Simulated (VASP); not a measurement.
Input of a VASP 6.6.1 run:

File INCAR:

```
PREC     = Accurate       # precision mode
ENCUT    = 600            # plane-wave cutoff, eV
EDIFF    = 1E-6           # SCF threshold, eV
ISMEAR   = 1              # smearing method
SIGMA    = 0.1            # smearing width, eV
LREAL    = False          # projectors in reciprocal space
LASPH    = True           # aspherical terms in the spheres
NELM     = 200            # most SCF steps
ALGO     = Normal         # electronic algorithm
ISIF     = 2              # what is computed and relaxed
LWAVE    = False          # write WAVECAR
LCHARG   = True           # write CHGCAR
ISPIN    = 2              # spin polarisation
MAGMOM   = 0 0 0 5.2      # initial moments
LORBIT   = 11             # projections on sites
LMAXMIX  = 4              # l up to which the mixer works
GGA      = PE             # functional
LELF     = True           # ELF
LVHAR    = True         
NBANDS   = 22             # bands
GGA_COMPAT= False
```

The input KPOINTS:

```
regular mesh
0
Gamma
  5 5 5
```

The input POSCAR:

```
Mg3Mn
1.0
    4.2975710000      0.0000000000      0.0000000000
    0.0000000000      4.2975710000      0.0000000000
    0.0000000000      0.0000000000      4.2975710000
Mg Mn
3 1
Direct
    0.5000000000      0.5000000000      0.0000000000
    0.5000000000      0.0000000000      0.5000000000
    0.0000000000      0.5000000000      0.5000000000
    0.0000000000      0.0000000000      0.0000000000
```

Potentials or basis: VASP PAW PBE potentials, release 64 (Mg, Mn_pv).

Launch:

```console
$ cat potpaw_PBE.64/Mg/POTCAR potpaw_PBE.64/Mn_pv/POTCAR > POTCAR
$ mpirun -np 1 vasp_std > vasp.out
```

(1) Predict the site moments.

(2) Estimate the pressure.

Results:

(1) Mg -0.02; Mn +3.69 μB.

(2) 0.0 GPa.

Run time: the PBE single point behind this (4 atoms in its input) took 83 s of wall time on one MPI rank of Intel Xeon (Emerald Rapids). The host was shared with other jobs.
